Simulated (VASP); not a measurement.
# LiFeN (P-6m2) in VASP: settings compared, part 2 of 2

VASP 6.6.1. The steps go on from the part before.

## Step 3: Single point, PBE, collinear spin, ferromagnetic start

This run uses another cell than the first one, of 11.50 Å³/atom.

The input, INCAR:

```
PREC = Accurate
ENCUT = 750
EDIFF = 1E-6
ISMEAR = -1
SIGMA = 0.08617333262145177
LREAL = F
LASPH = T
NELM = 200
ALGO = Normal
ISIF = 2
LWAVE = F
LCHARG = T
ISPIN = 2
MAGMOM = 0 0.45 0
LORBIT = 11
LMAXMIX = 4
GGA = PE
LELF = T
LVHAR = T
NBANDS = 19
GGA_COMPAT = F
```

The input, KPOINTS:

```
Automatic mesh
0
Gamma
  3 3 1
```

The input, POSCAR:

```
LiFeN
1.0
    3.1006003459      0.0000000000      0.0000000000
   -1.5503001730      2.6851986665      0.0000000000
    0.0000000000      0.0000000000      4.1453390000
Li Fe N
1 1 1
Direct
    0.3333333333      0.6666666667      0.0000000000
    0.6666666667      0.3333333333      0.5000000000
    0.3333333333      0.6666666667      0.5000000000
```

Potentials or basis: VASP PAW PBE potentials, release 64 (Li_sv, Fe, N).

Started as:

```bash
> cat potpaw_PBE.64/Li_sv/POTCAR potpaw_PBE.64/Fe/POTCAR potpaw_PBE.64/N/POTCAR > POTCAR
> mpirun -np 1 vasp_std > vasp.out
```

OUTCAR:

```text
PREC = Accurate
   ENCUT = 750
   EDIFF = 1E-6
   ISMEAR = -1
   LREAL = F
   LASPH = T
   NELM = 200
   ISIF = 2
   ISPIN = 2
   LORBIT = 11
   GGA = PE

 ion  position               nearest neighbor table
   1  0.333  0.667  0.000-   3 2.07   3 2.07   2 2.74   2 2.74   2 2.74   2 2.74   2 2.74   2 2.74

   2  0.667  0.333  0.500-   3 1.79   3 1.79   3 1.79   1 2.74   1 2.74   1 2.74   1 2.74   1 2.74
                             1 2.74
   3  0.333  0.667  0.500-   2 1.79   2 1.79   2 1.79   1 2.07   1 2.07

  LATTYP: Found a hexagonal cell.
 ALAT       =     3.1006003459
 C/A-ratio  =     1.3369472159

  Lattice vectors:

 A1 = (   3.1006003459,   0.0000000000,   0.0000000000)
 A2 = (  -1.5503001730,   2.6851986665,   0.0000000000)
 A3 = (   0.0000000000,   0.0000000000,   4.1453390000)

Analysis of symmetry for initial positions (statically):
=====================================================================
 Subroutine PRICEL returns:
 Original cell was already a primitive cell.

 Routine SETGRP: Setting up the symmetry group for a
 hexagonal supercell.

 Subroutine GETGRP returns: Found 12 space group operations
 (whereof 12 operations were pure point group operations)
 out of a pool of 24 trial point group operations.

The static configuration has the point symmetry D_3h.

Analysis of symmetry for dynamics (positions and initial velocities):
=====================================================================
 Subroutine PRICEL returns:
 Original cell was already a primitive cell.

 Routine SETGRP: Setting up the symmetry group for a
 hexagonal supercell.

 Subroutine GETGRP returns: Found 12 space group operations
 (whereof 12 operations were pure point group operations)
 out of a pool of 24 trial point group operations.

The dynamic configuration has the point symmetry D_3h.

Analysis of structural, dynamic, and magnetic symmetry:
=====================================================================
 Subroutine PRICEL returns:
 Original cell was already a primitive cell.

 Routine SETGRP: Setting up the symmetry group for a
 hexagonal supercell.

 Subroutine GETGRP returns: Found 12 space group operations
 (whereof 12 operations were pure point group operations)
 out of a pool of 24 trial point group operations.

The overall configuration has the point symmetry D_3h.

 Subroutine INISYM returns: Found 12 space group operations
 (whereof 12 operations are pure point group operations),
 and found     1 'primitive' translations

----------------------------------------------------------------------------------------

                                     Primitive cell

  volume of cell :      34.5130

  direct lattice vectors                    reciprocal lattice vectors
     3.100600346  0.000000000  0.000000000     0.322518186  0.186205962  0.000000000
    -1.550300173  2.685198666  0.000000000     0.000000000  0.372411923  0.000000000
     0.000000000  0.000000000  4.145339000     0.000000000  0.000000000  0.241234794

  length of vectors
     3.100600346  3.100600346  4.145339000     0.372411923  0.372411923  0.241234794

  position of ions in fractional coordinates (direct lattice)
[... 53 lines left out ...]
   ISPIN  =      2    spin polarized calculation?
   LNONCOLLINEAR =      F non collinear calculations
   LSORBIT =      F    spin-orbit coupling
   LASPH  =      T    aspherical Exc in radial PAW
   ENCUT  =  750.0 eV  55.12 Ry    7.42 a.u.   6.92  6.92  9.26*2*pi/ulx,y,z
   NELM   =    200;   NELMIN=  2; NELMDL= -5     # of ELM steps
   EDIFF  = 0.1E-05   stopping-criterion for ELM
   LREAL  =      F    real-space projection
   EDIFFG = 0.1E-04   stopping-criterion for IOM
   NSW    =      0    number of steps for IOM
   IBRION =     -1    ionic relax: 0-MD 1-quasi-New 2-CG
   NFREE  =      0    steps in history (QN), initial steepest desc. (CG)
   ISIF   =      2    stress and relaxation
   ISYM   =      2    0-nonsym 1-usesym 2-fastsym
   POTIM  = 0.5000    time-step for ionic-motion
   TEBEG  =    0.0;   TEEND  =   0.0 temperature during run
   PSTRESS=    0.0 pullay stress
   NELECT =      16.0000    total number of electrons
   NUPDOWN=      -1.0000    fix difference up-down
   EMIN   =  10.00;   EMAX   =-10.00  energy-range for DOS
   EFERMI =   0.00;   METHOD = LEGACY
   ISMEAR =    -1;   SIGMA  =   0.09  broadening in eV -4-tet -1-fermi 0-gaus
   EFERMI_NEDOS =   21; number of points for ismear=-14 and -15
   IALGO  =     38    algorithm
   IMIX   =      4    mixing-type and parameters
     AMIX     =   0.40;   BMIX     =  1.00
     AMIX_MAG =   1.60;   BMIX_MAG =  1.00
  volume/ion in A,a.u.               =      11.50        77.63
  Fermi-wavevector in a.u.,A,eV,Ry     =   1.267031  2.394342 21.842368  1.605369
  Thomas-Fermi vector in A             =   2.400201
   LORBIT       =     11    0 simple, 1 ext, 2 COOP (PROOUT), +10 PAW based schemes
   GGA     = PE    functional components
   LHFCALC =     F    Hartree Fock is set to
   AEXX    =    0.0000 exact exchange contribution
   IVDW    =     0    specifies the selected vdW correction
   LEPSILON=     F    determine dielectric tensor
   LRPA    =     F    only Hartree local field effects (RPA)
 spin polarized calculation
  energy-cutoff  :      750.00
  volume of cell :       34.51
 maximum number of plane-waves:      1620
 NGX is ok and might be reduce to    28

 number of electron      16.0000000 magnetization       1.3846694

 Free energy of the ion-electron system (eV)
  ---------------------------------------------------
  ext. energy  EPLUGINS =         0.00000000
  ---------------------------------------------------
  free energy    TOTEN  =       -19.73118862 eV

  energy without entropy =      -19.68585588  energy(sigma->0) =      -19.70852225

 E-fermi :   3.7111     XC(G=0): -10.2304

 val. band max:        3.6348679034   @ k =   0.3333   0.0000   0.0000
 cond. band min:       4.3512016611   @ k =   0.3333   0.3333   0.0000
 fundamental gap:      0.7163337577
 Fermi energy:         3.7111067478

 spin component 1

 k-point     1 :       0.0000    0.0000    0.0000
  band No.  band energies     occupation
      1     -41.8424      1.00000
      2     -12.5326      1.00000
      3      -2.8296      1.00000
      4      -2.8296      1.00000
      5      -1.0886      1.00000
      6       0.8964      1.00000
[... 42 lines left out ...]
      5      -1.3618      1.00000
      6       0.6460      1.00000
[... 11 lines left out ...]
     18      19.8715      0.00000
     19      23.8280      0.00000
 Fermi energy:         3.7111067478

 spin component 2

 k-point     1 :       0.0000    0.0000    0.0000
  band No.  band energies     occupation
      1     -41.8490      1.00000
      2     -12.3907      1.00000
      3      -2.2139      1.00000
      4      -2.2139      1.00000
      5      -0.8713      1.00000
      6       1.2879      1.00000
[... 43 lines left out ...]
      6       1.9997      1.00000
[... 11 lines left out ...]
     18      20.2524      0.00000
     19      24.3825      0.00000

------------------------ aborting loop because EDIFF is reached ----------------------------------------

  FORCE on cell =-STRESS in cart. coord.  units (eV):
  Direction    XX          YY          ZZ          XY          YZ          ZX
  --------------------------------------------------------------------------------------
  -------------------------------------------------------------------------------------
  Total        1.4114470      1.4114470     -2.9856249     -0.0000000     -0.0000000     -0.0000000
  in kB       65.5228682     65.5228682   -138.6001062     -0.0000000     -0.0000000     -0.0000000
  external PRESSURE =      -2.5181233 kB  Pullay stress =       0.0000000 kB

 VOLUME and BASIS-vectors are now :
 -----------------------------------------------------------------------------
  energy-cutoff  :      750.00
  volume of cell :       34.51
      direct lattice vectors                 reciprocal lattice vectors
     3.100600346  0.000000000  0.000000000     0.322518186  0.186205962  0.000000000
    -1.550300173  2.685198666  0.000000000     0.000000000  0.372411923  0.000000000
     0.000000000  0.000000000  4.145339000     0.000000000  0.000000000  0.241234794

 POSITION                                       TOTAL-FORCE (eV/Angst)
 -----------------------------------------------------------------------------------
     -0.00000      1.79013      0.00000        -0.000000      0.000000      0.000000
      1.55030      0.89507      2.07267        -0.000000      0.000000      0.000000
     -0.00000      1.79013      2.07267         0.000000      0.000000      0.000000
 -----------------------------------------------------------------------------------
    total drift:                               -0.000000      0.000000     -0.000000

  FREE ENERGIE OF THE ION-ELECTRON SYSTEM (eV)
  ---------------------------------------------------
  free  energy   TOTEN  =       -19.7311886191 eV

  energy  without entropy=      -19.6858558801  energy(sigma->0) =      -19.70852225

 total charge

# of ion       s       p       d       tot
------------------------------------------
    1        2.012   0.080   0.000   2.092
    2        0.539   0.603   6.504   7.646
    3        1.279   2.428   0.000   3.707
--------------------------------------------------
tot          3.830   3.112   6.504  13.445

 magnetization (x)

# of ion       s       p       d       tot
------------------------------------------
    1       -0.002   0.001   0.000  -0.001
    2        0.042   0.040   1.218   1.300
    3        0.011   0.022   0.000   0.032
--------------------------------------------------
tot          0.050   0.063   1.218   1.332
```

stdout:

```text
POSCAR found type information on POSCAR LiFeN
 POSCAR found :  3 types and       3 ions
 scaLAPACK will be used
 LDA part: xc-table for (Slater+PW92), standard interpolation
 POSCAR, INCAR and KPOINTS ok, starting setup
 FFT: planning ... GRIDC
 FFT: planning ... GRID_SOFT
 FFT: planning ... GRID
 WAVECAR not read
 entering main loop
```

Run time: 21 s. Hardware: 1 thread of Intel Xeon 8481C, shared host; peak memory 0.2 GiB.

Results:

```yaml
Free_energy: -19.7312 eV
Pressure: -0.3 GPa
Net_moment: 1.38 μB per cell
Site_moments: Li -0.00; Fe +1.30; N +0.03 μB
Valence_electrons_inside_the_program's_atomic_spheres: Li 2.09; Fe 7.65; N 3.71
```

Levels at points of the mesh, in eV from the Fermi level:
Spin up:
```tsv
k point	band 7	band 8	band 9	band 10	band 11	band 12
(0.00, 0.00, 0.00)	-1.39	-1.39	2.06	3.31	3.31	8.30
```
Spin down:
```
           k point  band 5  band 6  band 7  band 8  band 9  band 10  band 11  band 12
(0.00, 0.00, 0.00)   -4.58   -2.42   -0.21   -0.21    2.58     4.34     4.34     8.48
```

Caveat: the k points lie up to 1.52 Å⁻¹ apart, too coarse for converged energies, forces and pressures; a cell with one magnetic atom can't hold antiferromagnetic order, which such compounds often take. With open d or f shells a metallic result of PBE can be an artefact of self-interaction; +U or a hybrid may open a gap.

## Step 4: Single point, BLYP, collinear spin, ferromagnetic start

This run uses another cell than the first one, of 11.50 Å³/atom.

The input, INCAR:

```
SYSTEM = LiFeN
PREC = Accurate
ENCUT = 750
EDIFF = 1E-6
ISMEAR = 0
SIGMA = 0.1
LREAL = .False.
LASPH = .True.
NELM = 200
ALGO = Normal
ISIF = 2
LWAVE = .False.
LCHARG = .False.
ISPIN = 2
MAGMOM = 0 2 0
LORBIT = 11
LMAXMIX = 4
GGA = B5
ALDAX = 1.0
AGGAX = 1.0
AGGAC = 1.0
ALDAC = 0.0
NBANDS = 19
GGA_COMPAT = .False.
```

The input, KPOINTS:

```
regular mesh
0
Gamma
  3 3 1
  0 0 0
```

POSCAR is that of step 3.

Started as:

```bash
> cat potpaw_PBE.64/Li_sv/POTCAR potpaw_PBE.64/Fe/POTCAR potpaw_PBE.64/N/POTCAR > POTCAR
> mpirun -np 1 vasp_std > vasp.out
```

Wall time 35 s (1 thread of Intel Xeon 8481C, shared host); peak memory 0.2 GiB.

The run converged. Its results:

* Free energy: -18.3726 eV
* Pressure: 4.0 GPa
* Net moment: 1.33 μB per cell
* Site moments: Li +0.00; Fe +1.24; N +0.04 μB
* Valence electrons inside the program's atomic spheres: Li 2.10; Fe 7.66; N 3.73

Stress tensor (GPa, compression positive):
```
 12.89   0.00   0.00
  0.00  12.89   0.00
  0.00   0.00 -13.66
```

Levels at points of the mesh, in eV from the Fermi level:
Spin up:
```tsv
k point	band 5	band 6	band 7	band 8	band 9	band 10	band 11	band 12	band 13	band 14
(0.00, 0.00, 0.00)	-4.76	-2.73	-1.31	-1.31	2.27	3.33	3.33	8.34	9.49	13.70
```
Spin down:
```csv
k point,band 6,band 7,band 8,band 9,band 10,band 11
"(0.00, 0.00, 0.00)",-2.34,-0.25,-0.25,2.76,4.32,4.32
```

Caveat: the k points lie up to 1.52 Å⁻¹ apart, too coarse for converged energies, forces and pressures; the PAW data sets were made with another functional, which shifts forces and pressure a little; a cell with one magnetic atom can't hold antiferromagnetic order, which such compounds often take. With open d or f shells a metallic result of BLYP can be an artefact of self-interaction; +U or a hybrid may open a gap.

## Step 5: Single point, PBE, collinear spin, ferromagnetic start

This run uses another cell than the first one, of 11.50 Å³/atom.

The input, INCAR:

```
ALGO = Normal
EDIFF = 1E-6
ENCUT = 750
GGA = PE
GGA_COMPAT = F
ISIF = 2
ISMEAR = -1
ISPIN = 2
LASPH = T
LCHARG = F
LMAXMIX = 4
LORBIT = 11
LREAL = F
LWAVE = F
MAGMOM = 0 0.45 0
NBANDS = 19
NELM = 200
PREC = Accurate
SIGMA = 0.08617333262145177
```

The input, KPOINTS:

```
k-points
0
Gamma
  5 5 3
```

The input, POSCAR:

```
LiFeN
1.0
    3.1006003459      0.0000000000      0.0000000000
   -1.5503001730      2.6851986665      0.0000000000
    0.0000000000      0.0000000000      4.1453390000
Li Fe N
1 1 1
Direct
    0.7243333333      0.6876666667      0.5370000000
    1.0576666667      0.3543333333      1.0370000000
    0.7243333333      0.6876666667      1.0370000000
```

Started as:

```bash
> cat potpaw_PBE.64/Li_sv/POTCAR potpaw_PBE.64/Fe/POTCAR potpaw_PBE.64/N/POTCAR > POTCAR
> mpirun -np 1 vasp_std > vasp.out
```

Run time: 40 s. Hardware: 1 thread of Intel Xeon (Emerald Rapids), shared host; peak memory 0.2 GiB.

It converged, with:

| Property | Result |
| --- | --- |
| Free energy | -18.9615 eV |
| Pressure | 0.7 GPa |
| Net moment | 0.41 μB per cell |
| Site moments | Li -0.00; Fe +0.42; N -0.01 μB |
| Valence electrons inside the program's atomic spheres | Li 2.09; Fe 7.68; N 3.69 |

Stress tensor (GPa, compression positive):
```
 1.82  0.00  0.00
 0.00  1.82  0.00
 0.00  0.00 -1.68
```

Levels at points of the mesh, in eV from the Fermi level:
Spin up:
```tsv
k point	band 4	band 5	band 6	band 7	band 8	band 9	band 10	band 11	band 12	band 13
(0.00, 0.00, 0.00)	-6.30	-4.85	-2.73	-0.91	-0.91	2.19	3.64	3.64	8.25	9.33
```
Spin down:
```tsv
k point	band 4	band 5	band 6	band 7	band 8	band 9	band 10	band 11	band 12	band 13
(0.00, 0.00, 0.00)	-6.08	-4.85	-2.61	-0.60	-0.60	2.36	4.02	4.02	8.24	9.43
```

Caveat: the k points lie up to 0.51 Å⁻¹ apart; a cell with one magnetic atom can't hold antiferromagnetic order, which such compounds often take.

## Step 6: The runs side by side

| level | k mesh | smearing | gap on the mesh (eV) | pressure (GPa) | moment (μB) |
| --- | --- | --- | --- | --- | --- |
| PBE | 3 × 3 × 1 | fermi-dirac 0.0861733 eV | none | -0.3 | 1.38 |
| BLYP | 3 × 3 × 1 | gaussian 0.1 eV | none | 4.0 | 1.33 |
| PBE | 5 × 5 × 3 | fermi-dirac 0.0861733 eV | none | 0.7 | 0.41 |

Alike in all rows: task single point; potentials or basis VASP PAW PBE potentials, release 64 (Li_sv, Fe, N); spin collinear, ferromagnetic start; cell as given; cutoff (eV) 750.

Caveats: all runs use coarse meshes; a cell with one magnetic atom can't hold antiferromagnetic order, which such compounds often take; the PAW data sets were made with another functional, which shifts forces and pressure a little (at least some runs).

Absolute energies hang on the potentials; compare differences alone.

The gap in the log of VASP goes by the Fermi energy; the results here count the filled bands.